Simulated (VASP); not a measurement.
Write the native input for VASP 6.6.1 that does the following.

```yaml
Task: single point
Functional: PBE
Potentials_or_basis: VASP PAW PBE potentials, release 64 (Pb_d, Se)
Cutoff: 500 eV
k_mesh: 10 × 10 × 10
Occupations: gaussian, width 0.01 eV
Spin: no spin polarisation
Dipole_correction: no
Further_INCAR_settings: ALGO = Normal; EDIFF = 1e-06; NBANDS = 17
```

The structure of PbSe lies in POSCAR:

```
PbSe
1.0
    0.0000000000      3.0127285337      3.0127285337
    3.0127285337      0.0000000000      3.0127285337
    3.0127285337      3.0127285337      0.0000000000
Pb Se
1 1
Direct
    0.0000000000      0.0000000000      0.0000000000
    0.5000000000      0.5000000000      0.5000000000
```

One way to write it, as run:

INCAR

```
PREC = Accurate
ENCUT = 500
EDIFF = 1E-6
ISMEAR = 0
SIGMA = 0.01
LREAL = F
LASPH = T
NELM = 120
ALGO = Normal
ISIF = 2
LWAVE = F
LCHARG = F
GGA = PE
NBANDS = 17
GGA_COMPAT = F
```

KPOINTS

```
Automatic mesh
0
Gamma
  10 10 10
```

Potentials or basis: VASP PAW PBE potentials, release 64 (Pb_d, Se).

The run is started by

```bash
$ cat potpaw_PBE.64/Pb_d/POTCAR potpaw_PBE.64/Se/POTCAR > POTCAR
$ mpirun -np 1 vasp_std > vasp.out
```

Results of the run:

```yaml
Pressure: 5.4 GPa
Band_gap_on_the_k_mesh: 0.12 eV
```

Caveat: the cell stands under pressure; spin-orbit coupling is left out, which moves the levels of the heavy elements.

Wall time 44 s on 1 thread of Intel Xeon 8481C, with other jobs on the host, peak memory 0.2 GiB.
